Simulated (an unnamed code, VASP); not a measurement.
## P in VASP and in the unnamed code

POSCAR

```
P
1.0
    3.3822395516      0.0000000000      0.0000000000
    0.0000000000     35.9027419197      0.0000000000
    0.0000000000      0.0000000000      4.6320847100
P
4
Direct
    0.0000000000      0.9702614300      0.5921507200
    0.0000000000      0.0297385700      0.4078492800
    0.5000000000      0.0297385700      0.0921507200
    0.5000000000      0.9702614300      0.9078492800
```

The input INCAR.step1:

```
PREC = Accurate
ENCUT = 520
ISMEAR = 0
SIGMA = 0.05
LREAL = False
LASPH = True
NELM = 60
NBANDS = 18
GGA = PE
ALGO = Normal
EDIFF = 1E-4
LWAVE = True
LCHARG = False
```

File INCAR.step2:

```
PREC = Accurate
ENCUT = 520
EDIFF = 1E-6
ISMEAR = 0
SIGMA = 0.05
LREAL = False
LASPH = True
NELM = 60
ALGO = Normal
ISIF = 2
LWAVE = False
LCHARG = True
METAGGA = R2SCAN
LMIXTAU = True
LELF = True
LVHAR = True
NBANDS = 18
ISTART = 1
```

KPOINTS

```
regular mesh
0
Gamma
  8 1 6
```

Input for the unnamed code:

```yaml
crystal:
  lattice:
    - [3.3822395516, 0.0, 0.0]
    - [0.0, 35.9027419197, 0.0]
    - [0.0, 0.0, 4.63208471]
  atoms:
    - { symbol: P, position: [0.0, 0.97026143, 0.59215072] }
    - { symbol: P, position: [0.0, 0.02973857, 0.40784928] }
    - { symbol: P, position: [0.5, 0.02973857, 0.09215072] }
    - { symbol: P, position: [0.5, 0.97026143, 0.90784928] }
basis:
  ecutwfc: 500
kpoints:
  mp_grid: { grid: [8, 1, 6] }
hamiltonian:
  xc: r2scan
scf:
  occupations: { method: gaussian, width: 0.05 }
output:
  forces: true
  stress: true
  eigenvalues: true
```

Change from the starting cell: strain +0.030 along x and y, +0.000 along z, atoms carried along.

Alike in both runs: task single point; functional r2SCAN; k mesh 8 × 1 × 6; occupations gaussian, width 0.05 eV; no spin polarisation.

```csv
,VASP,unnamed code
version,VASP 6.6.1,unnamed code
potentials or method,"VASP PAW PBE potentials, release 64 (P)","scalar-relativistic, plane waves, PAW"
plane-wave cutoff (eV),520,500
valence electrons in the cell,20,20
```

VASP gave:

```
gap on the k mesh at the Fermi level (eV) : 1.00
least direct gap on the mesh (eV)         : 1.00
rms of the force components (eV/Å)        : 0.267
```

**Question.** Estimate the unnamed code's values.

**Answer.** gap on the k mesh at the Fermi level (eV): 0.98; least direct gap on the mesh (eV): 0.98; rms of the force components (eV/Å): 0.241.

VASP's potentials were made for PBE, not for r2SCAN. Atom by atom the forces differ by 0.050 eV/Å (rms over components).

How long it took:

- unnamed code: 57 s of wall time on 1 thread of an Intel Xeon at 2.5 GHz (Skylake/Cascade Lake), started by `dft run input.yaml --threads 1 --pin off --max-ram 2560MiB --backend cpu --events-out ev --progress --plain --runs-dir out`.

Each time is that of a single run on a shared host, so it is rough. A run may also have computed things that aren't shown. The unnamed code was a development build.
